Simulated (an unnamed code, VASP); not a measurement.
Given: the input of a run of VASP 6.6.1 on Ag.

Contents of POSCAR:

```
Ag
1.0
    0.0000000000      2.0151418859      2.0151418859
    2.0151418859      0.0000000000      2.0151418859
    2.0151418859      2.0151418859      0.0000000000
Ag
1
Direct
    0.0000000000      0.0000000000      0.0000000000
```

The input INCAR.step1:

```
PREC     = Accurate       # precision mode
ENCUT    = 520            # plane-wave cutoff, eV
EDIFF    = 1E-5           # SCF threshold, eV
ISMEAR   = -1             # smearing method
SIGMA    = 0.05           # smearing width, eV
LREAL    = False          # projectors in reciprocal space
LASPH    = True           # aspherical terms in the spheres
NELM     = 100            # most SCF steps
ALGO     = Normal         # electronic algorithm
ISIF     = 2              # what is computed and relaxed
LWAVE    = True           # write WAVECAR
LCHARG   = False          # write CHGCAR
NBANDS   = 12             # bands
GGA      = PE             # functional
```

File INCAR.step2:

```
PREC     = Accurate       # precision mode
ENCUT    = 520            # plane-wave cutoff, eV
EDIFF    = 1E-6           # SCF threshold, eV
ISMEAR   = -1             # smearing method
SIGMA    = 0.05           # smearing width, eV
LREAL    = False          # projectors in reciprocal space
LASPH    = True           # aspherical terms in the spheres
NELM     = 100            # most SCF steps
ALGO     = Normal         # electronic algorithm
ISIF     = 2              # what is computed and relaxed
LWAVE    = False          # write WAVECAR
LCHARG   = False          # write CHGCAR
GGA      = PS             # functional
LHFCALC  = True           # exact exchange
AEXX     = 0.25           # exact-exchange fraction
PRECFOCK = Normal       
NBANDS   = 12             # bands
ISTART   = 1
```

Contents of KPOINTS:

```
Automatic mesh
0
Gamma
  6 6 6
```

Potentials or basis: VASP PAW PBE potentials, release 64 (Ag).

Run with:

```bash
$ cat potpaw_PBE.64/Ag/POTCAR > POTCAR
$ cp INCAR.step1 INCAR
$ mpirun -np 1 vasp_std > vasp.out
$ cp INCAR.step2 INCAR
$ mpirun -np 1 vasp_std > vasp.out
```

Question: Translate it to the unnamed code. Potentials there: unnamed-code PAW.

Answer: As run (the cutoff follows the program's own potentials):

The input input.yaml:

```yaml
crystal:
  lattice:
    - [0.0, 2.0151418859, 2.0151418859]
    - [2.0151418859, 0.0, 2.0151418859]
    - [2.0151418859, 2.0151418859, 0.0]
  atoms:
    - { symbol: Ag, position: [0.0, 0.0, 0.0] }
hamiltonian:
  xc: { exchange: pbesol, correlation: pbesol, exx: { coeff: 0.25 } }
  pseudopotentials: { kind: paw }
kpoints:
  mp_grid: { grid: [6, 6, 6] }
scf:
  occupations: { method: fermi_dirac, width: 0.05 }
output:
  forces: true
  stress: true
  eigenvalues: true
```

Potentials or basis: unnamed-code PAW.

Run with:

```sh
$ dft run input.yaml --threads 2 --pin off --max-ram 5632MiB --backend cpu --events-out ev --progress --plain --runs-dir out
```

Both were run:

|  | VASP | unnamed code | unnamed code less VASP |
| --- | --- | --- | --- |
| gap on the k mesh at the Fermi level (eV) | none | none | - |
| pressure (GPa) | 4.1 | 4.3 | +0.22 |

VASP's potentials were made for PBE, not for PBEsol-based global hybrid. A gap of «none» marks a metal or a gap that the smearing closes. VASP's potentials hold 11 valence electrons a cell and the unnamed code's 19, so a difference there can come from the potentials and not from the codes.

The k mesh is coarse, so the values compare programs but aren't converged.

Run times:

- unnamed code: 5.6 s of wall time on 2 threads of an Arm Neoverse V1, started by `dft run input.yaml --threads 2 --pin off --max-ram 5632MiB --backend cpu --events-out ev --progress --plain --runs-dir out`.

Each time is that of a single run on a host shared with other jobs, which can slow it. A run may also have computed things that aren't shown. The unnamed code was a development build.
